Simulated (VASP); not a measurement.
# ZnO in VASP: a series of runs

Runs on ZnO. Level: PBE. Tasks: single point.

All numbers are computed with VASP 6.6.1; they aren't measurements. Logs are shortened: lines on timing, memory, paths and dates and some standing lists are left out, and cuts for length are marked.

### 1 The cell of the first run

The cell holds a slab with vacuum, 8 atoms: a = 3.279 Å, b = 5.294 Å, c = 12.825 Å, α = 90.00°, β = 90.00°, γ = 90.00°.

### 2 Single point, PBE

File INCAR:

```
SYSTEM = ZnO
ALGO     = Normal         ! electronic algorithm
DIPOL    = 0.5 0.5 0.500
EDIFF    = 1E-6           ! SCF threshold, eV
ENCUT    = 520            ! plane-wave cutoff, eV
GGA      = PE             ! functional
IDIPOL   = 3            
ISIF     = 2              ! what is computed and relaxed
ISMEAR   = -1             ! smearing method
LASPH    = .True.         ! aspherical terms in the spheres
LCHARG   = .True.         ! write CHGCAR
LDIPOL   = .True.       
LELF     = .True.         ! ELF
LREAL    = .False.        ! projectors in reciprocal space
LVACPOTAV= .True.       
LVHAR    = .True.       
LWAVE    = .False.        ! write WAVECAR
NBANDS   = 46             ! bands
NELM     = 80             ! most SCF steps
PREC     = Accurate       ! precision mode
SIGMA    = 0.02           ! smearing width, eV
```

File KPOINTS:

```
k-points
0
Gamma
  9 6 1
  0 0 0
```

File POSCAR:

```
ZnO
1.0
    3.2791046797      0.0000000000      0.0000000000
    0.0000000000      5.2939910384      0.0000000000
    0.0000000000      0.0000000000     12.8250000000
Zn O
4 4
Direct
    0.0000000000      0.0860981832      0.3878795539
    0.5000000000      0.5595313324      0.4042578926
    0.5000000000      0.0595309666      0.5957421975
    0.0000000000      0.5860975898      0.6121205572
    0.0000000000      0.4279733616      0.3508782481
    0.5000000000      0.9263980650      0.4297565847
    0.5000000000      0.4263976856      0.5702434785
    0.0000000000      0.9279728158      0.6491217519
```

Potentials or basis: VASP PAW PBE potentials, release 64 (Zn, O).

Command:

```bash
> cat potpaw_PBE.64/Zn/POTCAR potpaw_PBE.64/O/POTCAR > POTCAR
> mpirun -np 1 vasp_std > vasp.out
```

OUTCAR:

```text
SYSTEM = ZnO
   EDIFF = 1E-6
   ENCUT = 520
   GGA = PE
   ISIF = 2
   ISMEAR = -1
   LASPH = .True.
   LREAL = .False.
   NELM = 80
   PREC = Accurate

 ion  position               nearest neighbor table
   1  0.000  0.086  0.388-   5 1.87   6 1.92   6 1.92   2 3.00   2 3.00
   2  0.500  0.560  0.404-   5 1.91   5 1.91   6 1.97   7 2.24   1 3.00   1 3.00
   3  0.500  0.060  0.596-   8 1.91   8 1.91   7 1.97   6 2.24   4 3.00   4 3.00
   4  0.000  0.586  0.612-   8 1.87   7 1.92   7 1.92   3 3.00   3 3.00
   5  0.000  0.428  0.351-   1 1.87   2 1.91   2 1.91
   6  0.500  0.926  0.430-   1 1.92   1 1.92   2 1.97   3 2.24
   7  0.500  0.426  0.570-   4 1.92   4 1.92   3 1.97   2 2.24
   8  0.000  0.928  0.649-   4 1.87   3 1.91   3 1.91

  LATTYP: Found a simple orthorhombic cell.
 ALAT       =     3.2791046797
 B/A-ratio  =     1.6144623474
 C/A-ratio  =     3.9111285710

  Lattice vectors:

 A1 = (   3.2791046797,   0.0000000000,   0.0000000000)
 A2 = (   0.0000000000,   5.2939910384,   0.0000000000)
 A3 = (   0.0000000000,   0.0000000000,  12.8250000000)

Analysis of symmetry for initial positions (statically):
=====================================================================
 Subroutine PRICEL returns:
 Original cell was already a primitive cell.

 Routine SETGRP: Setting up the symmetry group for a
 simple orthorhombic supercell.

 Subroutine GETGRP returns: Found  4 space group operations
 (whereof  2 operations were pure point group operations)
 out of a pool of  8 trial point group operations.

The static configuration has the point symmetry C_1h.
 The point group associated with its full space group is C_2v.

Analysis of symmetry for dynamics (positions and initial velocities):
=====================================================================
 Subroutine PRICEL returns:
 Original cell was already a primitive cell.

 Routine SETGRP: Setting up the symmetry group for a
 simple orthorhombic supercell.

 Subroutine GETGRP returns: Found  4 space group operations
 (whereof  2 operations were pure point group operations)
 out of a pool of  8 trial point group operations.

The dynamic configuration has the point symmetry C_1h.
 The point group associated with its full space group is C_2v.

 Subroutine INISYM returns: Found  4 space group operations
 (whereof  2 operations are pure point group operations),
 and found     1 'primitive' translations

----------------------------------------------------------------------------------------

                                     Primitive cell

  volume of cell :     222.6362

  direct lattice vectors                    reciprocal lattice vectors
     3.279104680  0.000000000  0.000000000     0.304961292  0.000000000  0.000000000
     0.000000000  5.293991038  0.000000000     0.000000000  0.188893406  0.000000000
     0.000000000  0.000000000 12.825000000     0.000000000  0.000000000  0.077972710

  length of vectors
     3.279104680  5.293991038 12.825000000     0.304961292  0.188893406  0.077972710

  position of ions in fractional coordinates (direct lattice)
     0.000000000  0.086098183  0.387879554
     0.500000000  0.559531332  0.404257893
     0.500000000  0.059530967  0.595742198
     0.000000000  0.586097590  0.612120557
     0.000000000  0.427973362  0.350878248
     0.500000000  0.926398065  0.429756585
     0.500000000  0.426397686  0.570243478
     0.000000000  0.927972816  0.649121752

  ion indices of the primitive-cell ions
   primitive index   ion index
                 1           1
                 2           2
                 3           3
                 4           4
                 5           5
                 6           6
                 7           7
                 8           8

----------------------------------------------------------------------------------------

 KPOINTS: k-points

Automatic generation of k-mesh.
 Grid dimensions read from file:
 generate k-points for:    9    6    1

 Generating k-lattice:

  Cartesian coordinates                     Fractional coordinates (reciprocal lattice)
     0.033884588  0.000000000  0.000000000     0.111111111  0.000000000  0.000000000
     0.000000000  0.031482234  0.000000000     0.000000000  0.166666667  0.000000000
     0.000000000  0.000000000  0.077972710     0.000000000  0.000000000  1.000000000

  Length of vectors
     0.033884588  0.031482234  0.077972710

  Shift w.r.t. Gamma in fractional coordinates (k-lattice)
     0.000000000  0.000000000  0.000000000

 Subroutine IBZKPT returns following result:
 ===========================================

 Found     20 irreducible k-points:

 Following reciprocal coordinates:
            Coordinates               Weight
  0.000000  0.000000  0.000000      1.000000
  0.111111  0.000000  0.000000      2.000000
  0.222222  0.000000  0.000000      2.000000
  0.333333  0.000000  0.000000      2.000000
  0.444444  0.000000  0.000000      2.000000
  0.000000  0.166667  0.000000      2.000000
[... 12 lines left out ...]
  0.333333  0.500000  0.000000      2.000000
  0.444444  0.500000  0.000000      2.000000
   k-points           NKPTS =     20   k-points in BZ     NKDIM =     20   number of bands    NBANDS=     46
   number of dos      NEDOS =    301   number of ions     NIONS =      8
   total plane-waves  NPLWV =  92160
   dimension x,y,z NGX =    24 NGY =   40 NGZ =   96
   dimension x,y,z NGXF=    48 NGYF=   80 NGZF=  192
   ions per type =               4   4
   NGX,Y,Z   is equivalent  to a cutoff of  12.17, 12.56, 12.44 a.u.
   NGXF,Y,Z  is equivalent  to a cutoff of  24.34, 25.12, 24.89 a.u.
 SYSTEM =  ZnO
   PREC   = accura    normal or accurate (medium, high low for compatibility)
   ISTART =      0    job   : 0-new  1-cont  2-samecut
   ICHARG =      2    charge: 1-file 2-atom 10-const
   ISPIN  =      1    spin polarized calculation?
   LNONCOLLINEAR =      F non collinear calculations
   LSORBIT =      F    spin-orbit coupling
   LASPH  =      T    aspherical Exc in radial PAW
   ENCUT  =  520.0 eV  38.22 Ry    6.18 a.u.   6.10  9.84 23.85*2*pi/ulx,y,z
   NELM   =     80;   NELMIN=  2; NELMDL= -5     # of ELM steps
   EDIFF  = 0.1E-05   stopping-criterion for ELM
   LREAL  =      F    real-space projection
   EDIFFG = 0.1E-04   stopping-criterion for IOM
   NSW    =      0    number of steps for IOM
   IBRION =     -1    ionic relax: 0-MD 1-quasi-New 2-CG
   NFREE  =      0    steps in history (QN), initial steepest desc. (CG)
   ISIF   =      2    stress and relaxation
   ISYM   =      2    0-nonsym 1-usesym 2-fastsym
   POTIM  = 0.5000    time-step for ionic-motion
   TEBEG  =    0.0;   TEEND  =   0.0 temperature during run
   PSTRESS=    0.0 pullay stress
   NELECT =      72.0000    total number of electrons
   NUPDOWN=      -1.0000    fix difference up-down
   EMIN   =  10.00;   EMAX   =-10.00  energy-range for DOS
   EFERMI =   0.00;   METHOD = LEGACY
   ISMEAR =    -1;   SIGMA  =   0.02  broadening in eV -4-tet -1-fermi 0-gaus
   EFERMI_NEDOS =   21; number of points for ismear=-14 and -15
   IALGO  =     38    algorithm
   IMIX   =      4    mixing-type and parameters
     AMIX     =   0.40;   BMIX     =  1.00
     AMIX_MAG =   1.60;   BMIX_MAG =  1.00
  volume/ion in A,a.u.               =      27.83       187.80
  Fermi-wavevector in a.u.,A,eV,Ry     =   1.123709  2.123501 17.180363  1.262721
  Thomas-Fermi vector in A             =   2.260376
   LORBIT       =      0    0 simple, 1 ext, 2 COOP (PROOUT), +10 PAW based schemes
   GGA     = PE    functional components
   LHFCALC =     F    Hartree Fock is set to
   AEXX    =    0.0000 exact exchange contribution
   IVDW    =     0    specifies the selected vdW correction
   LEPSILON=     F    determine dielectric tensor
   LRPA    =     F    only Hartree local field effects (RPA)
 non-spin polarized calculation
  energy-cutoff  :      520.00
  volume of cell :      222.64
 maximum number of plane-waves:      6022
   NGX = 13   NGY = 19   NGZ = 47

 dipolmoment           0.000000      0.000000     -0.000000 electrons x Angstroem

 number of electron      71.9999957 magnetization

 dipolmoment           0.000000      0.000000      0.000012 electrons x Angstroem

 Free energy of the ion-electron system (eV)
  ---------------------------------------------------
  ext. energy  EPLUGINS =         0.00000000
  ---------------------------------------------------
  free energy    TOTEN  =       -34.02513751 eV

  energy without entropy =      -34.02513751  energy(sigma->0) =      -34.02513751

 E-fermi :  -2.3638     XC(G=0):  -5.5933

 val. band max:       -2.7593297770   @ k =   0.0000   0.0000   0.0000
 cond. band min:      -1.4473538108   @ k =   0.0000   0.0000   0.0000
 fundamental gap:      1.3119759662
 Fermi energy:        -2.3638017802

 k-point     1 :       0.0000    0.0000    0.0000
  band No.  band energies     occupation
      1     -20.7388      2.00000
      2     -20.3917      2.00000
      3     -19.8233      2.00000
      4     -19.7162      2.00000
      5      -8.9820      2.00000
      6      -8.9750      2.00000
[... 38 lines left out ...]
     45       5.6709      0.00000
     46       5.8713      0.00000

 k-point     2 :       0.1111    0.0000    0.0000
  band No.  band energies     occupation
      1     -20.6974      2.00000
      2     -20.3626      2.00000
      3     -19.8005      2.00000
      4     -19.7044      2.00000
      5      -9.0024      2.00000
      6      -8.9807      2.00000
[... 38 lines left out ...]
     45       5.7182      0.00000
     46       5.9281      0.00000

 k-point     3 :       0.2222    0.0000    0.0000
  band No.  band energies     occupation
      1     -20.5882      2.00000
      2     -20.2878      2.00000
      3     -19.7419      2.00000
      4     -19.6765      2.00000
      5      -9.0494      2.00000
      6      -8.9972      2.00000
[... 822 lines left out ...]
     45       5.6822      0.00000
     46       5.6822      0.00000

 k-point    20 :       0.4444    0.5000    0.0000
  band No.  band energies     occupation
      1     -20.2446      2.00000
      2     -20.2446      2.00000
      3     -19.6279      2.00000
      4     -19.6278      2.00000
      5      -9.0272      2.00000
      6      -9.0272      2.00000
[... 38 lines left out ...]
     45       5.7970      0.00000
     46       5.7970      0.00000

------------------------ aborting loop because EDIFF is reached ----------------------------------------

  FORCE on cell =-STRESS in cart. coord.  units (eV):
  Direction    XX          YY          ZZ          XY          YZ          ZX
  --------------------------------------------------------------------------------------
  -------------------------------------------------------------------------------------
  Total        3.9639766      3.9249791      0.1454474      0.0000000      0.0000000      0.0000000
  in kB       28.5263241     28.2456825      1.0466965      0.0000000      0.0000000      0.0000000
  external PRESSURE =      19.2729011 kB  Pullay stress =       0.0000000 kB

 VOLUME and BASIS-vectors are now :
 -----------------------------------------------------------------------------
  energy-cutoff  :      520.00
  volume of cell :      222.64
      direct lattice vectors                 reciprocal lattice vectors
     3.279104680  0.000000000  0.000000000     0.304961292  0.000000000  0.000000000
     0.000000000  5.293991038  0.000000000     0.000000000  0.188893406  0.000000000
     0.000000000  0.000000000 12.825000000     0.000000000  0.000000000  0.077972710

 POSITION                                       TOTAL-FORCE (eV/Angst)
 -----------------------------------------------------------------------------------
      0.00000      0.45580      4.97456         0.000000     -0.035519     -0.022834
      1.63955      2.96215      5.18461         0.000000      0.018150      0.031665
      1.63955      0.31516      7.64039         0.000000      0.018150     -0.031665
      0.00000      3.10280      7.85045         0.000000     -0.035519      0.022834
      0.00000      2.26569      4.50001         0.000000      0.038027     -0.085565
      1.63955      4.90434      5.51163         0.000000     -0.020658      0.045920
      1.63955      2.25735      7.31337         0.000000     -0.020658     -0.045920
      0.00000      4.91268      8.32499         0.000000      0.038027      0.085565
 -----------------------------------------------------------------------------------
    total drift:                                0.000000     -0.000725      0.004000

  FREE ENERGIE OF THE ION-ELECTRON SYSTEM (eV)
  ---------------------------------------------------
  free  energy   TOTEN  =       -34.0251375113 eV

  energy  without entropy=      -34.0251375113  energy(sigma->0) =      -34.02513751

 vacuum level on the upper side and lower side of the slab         3.052         3.052
```

Wall time 6 min (1 thread of Intel Xeon 6975P-C (Granite Rapids), shared host); peak memory 0.38 GiB.

Results:

```yaml
Free_energy: -34.0251 eV
Largest_force: 0.094 eV/Å
Band_gap_on_the_k_mesh: 1.31 eV
```

Forces on the atoms (eV/Å):
```
Zn   0.000 -0.036 -0.023
Zn   0.000  0.018  0.032
Zn   0.000  0.018 -0.032
Zn   0.000 -0.036  0.023
O    0.000  0.038 -0.086
O    0.000 -0.021  0.046
O    0.000 -0.021 -0.046
O    0.000  0.038  0.086
```

### 3 Single point, PBE

This run uses another cell than the first one.

File INCAR:

```
SYSTEM = ZnO
PREC = Accurate
ENCUT = 520
EDIFF = 1E-7
ISMEAR = -1
SIGMA = 0.02
LREAL = .FALSE.
LASPH = .TRUE.
NELM = 100
ALGO = Normal
ISIF = 2
LWAVE = .FALSE.
LCHARG = .FALSE.
LDIPOL = .TRUE.
IDIPOL = 3
DIPOL = 0.5 0.5 0.500
GGA = PE
NBANDS = 46
```

File KPOINTS:

```
Automatic mesh
0
G
  9 6 1
  0 0 0
```

File POSCAR:

```
ZnO
1.0
    3.2791046797      0.0000000000      0.0000000000
    0.0000000000      5.2939910384      0.0000000000
    0.0000000000      0.0000000000     19.7864000000
Zn O
4 4
Direct
    0.0000000000      0.0604846040      0.4043185232
    0.5000000000      0.5604846040      0.4521592619
    0.5000000000      0.0604846040      0.5478407381
    0.0000000000      0.5604846040      0.5956814768
    0.0000000000      0.4395153960      0.4043185232
    0.5000000000      0.9395153960      0.4521592619
    0.5000000000      0.4395153960      0.5478407381
    0.0000000000      0.9395153960      0.5956814768
```

Potentials or basis: VASP PAW PBE potentials, release 64 (Zn, O).

Command:

```bash
> cat potpaw_PBE.64/Zn/POTCAR potpaw_PBE.64/O/POTCAR > POTCAR
> mpirun -np 1 vasp_std > vasp.out
```

It took 13 min on 1 thread of Intel Xeon 6975P-C (Granite Rapids), shared host; peak memory 0.51 GiB.

Results (log left out):

| Quantity | Value |
| --- | --- |
| Free energy | -33.2218 eV |
| Largest force | 1.712 eV/Å |
| Band gap on the k mesh | 0.58 eV |

Forces on the atoms (eV/Å):
```
Zn   0.000  1.237  1.184
Zn   0.000 -0.484 -0.989
Zn   0.000 -0.484  0.989
Zn   0.000  1.237 -1.184
O    0.000 -0.658  0.277
O    0.000 -0.095 -1.203
O    0.000 -0.095  1.203
O    0.000 -0.658 -0.277
```

Levels at points of the mesh, in eV from the valence-band top:
```
           k point  band 33  band 34  band 35  band 36  band 37  band 38  band 39  band 40
(0.00, 0.00, 0.00)    -0.77    -0.46    -0.30     0.00     0.58     1.85     4.15     5.07
(0.00, 0.50, 0.00)    -0.55    -0.55    -0.30    -0.30     2.24     2.24     4.28     4.28
```

Caveat: semilocal functionals underestimate gaps, and a narrow one can read as zero.
